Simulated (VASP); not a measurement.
Here is a VASP 6.6.1 calculation.

The input INCAR:

```
ALGO = Normal ; EDIFF = 1E-6
ENCUT = 520 ; ISIF = 2
ISMEAR = 0 ; LASPH = True
LCHARG = False ; LREAL = Auto
LWAVE = False ; NBANDS = 86
NELECT = 128.0 ; NELM = 100
PREC = Accurate ; SIGMA = 0.01
```

Contents of KPOINTS:

```
k-points
0
Gamma
  2 2 2
```

POSCAR

```
Si16C15N
1.0
    6.1168435970     -0.0000000057      0.0000000000
   -3.0584217935      5.2973419489      0.0000000000
    0.0000000000      0.0000000000     10.0121483264
Si N C
16 1 15
Direct
    0.3325544151      0.1665004288      0.9406321350
    0.3311191755      0.6657806196      0.9383423038
    0.8333060195      0.1679936660      0.9383822176
    0.8333092733      0.6657843967      0.9383877654
    0.1655332110      0.3335476085      0.4366446812
    0.1655095172      0.8325384085      0.4366547728
    0.6664783226      0.3334780803      0.4366726567
    0.6658733464      0.8332360623      0.4381729740
   -0.0008214253      0.4998513823      0.6853791583
   -0.0054424765     -0.0024366299      0.6863680116
    0.5015793493      0.5045914518      0.6863878451
    0.5014532070     -0.0024215600      0.6864222510
    0.0002404000      0.0004034938      0.1878355763
   -0.0007875976      0.4998665237      0.1881428624
    0.4986804394      0.0003314698      0.1878058141
    0.4987460111      0.4988486375      0.1878186046
    0.3325632708      0.1664766990      0.7495417072
    0.3310803735      0.6657968103      0.7495847141
    0.8332085267      0.1679093221      0.7496359993
    0.8332338165      0.6658463200      0.7496354482
    0.1660298117      0.3330982441      0.2490120596
    0.1659746215      0.8334464851      0.2490089490
    0.6656331082      0.3330355152      0.2490139897
    0.6658979410      0.8332024832      0.2489383796
    0.4980699305      0.4976053697      0.5012899520
    0.4980078738      0.0009751680      0.5013237483
   -0.0008348647      0.4998509993      0.4992631305
    0.0015179775      0.0010538808      0.5012835073
    0.0000798959      0.0002714142     -0.0021639085
   -0.0007671342      0.4998465506      0.0001372708
    0.4987817890      0.0002529888     -0.0022176701
    0.4987914340      0.4989614662     -0.0022069584
```

Potentials or basis: VASP PAW LDA potentials, release 64 (Si, N, C).

Command:

```sh
$ cat potpaw_LDA.64/Si/POTCAR potpaw_LDA.64/N/POTCAR potpaw_LDA.64/C/POTCAR > POTCAR
$ mpirun -np 1 vasp_std > vasp.out
```

Problem. Predict the largest force.

Solution. 0.025 eV/Å.

Forces on the atoms (eV/Å):
```
Si  -0.001 -0.001 -0.023
Si   0.001  0.000  0.002
Si   0.001 -0.008 -0.002
Si  -0.006  0.004 -0.003
Si   0.003  0.003  0.009
Si   0.002 -0.002  0.006
Si   0.003  0.003  0.005
Si   0.002 -0.002  0.002
Si  -0.003 -0.002  0.001
Si   0.003  0.000  0.008
Si  -0.001 -0.011  0.001
Si   0.006 -0.002  0.001
Si  -0.005 -0.005 -0.012
Si   0.003 -0.001 -0.009
Si   0.007 -0.001 -0.011
Si  -0.001  0.005 -0.011
N   -0.008  0.007  0.022
C   -0.003 -0.002  0.022
C    0.001  0.015  0.011
C    0.014 -0.005  0.014
C   -0.006  0.000 -0.001
C   -0.004 -0.002  0.000
C   -0.004 -0.001 -0.002
C   -0.009 -0.001  0.001
C    0.000 -0.007 -0.017
C   -0.003  0.005 -0.019
C   -0.005 -0.001  0.001
C    0.004  0.003 -0.018
C   -0.008 -0.004 -0.003
C    0.003  0.002 -0.001
C    0.013 -0.004  0.013
C    0.003  0.015  0.012
```

Caveat: the k points lie up to 0.59 Å⁻¹ apart; the cell carries a net charge on a neutralising background, which shifts energy and pressure.

Run time: a run of the LDA single point behind this (32 atoms in its input) took 6.6 min on one MPI rank of Intel Xeon (Emerald Rapids). The host was shared, so the time is rough.
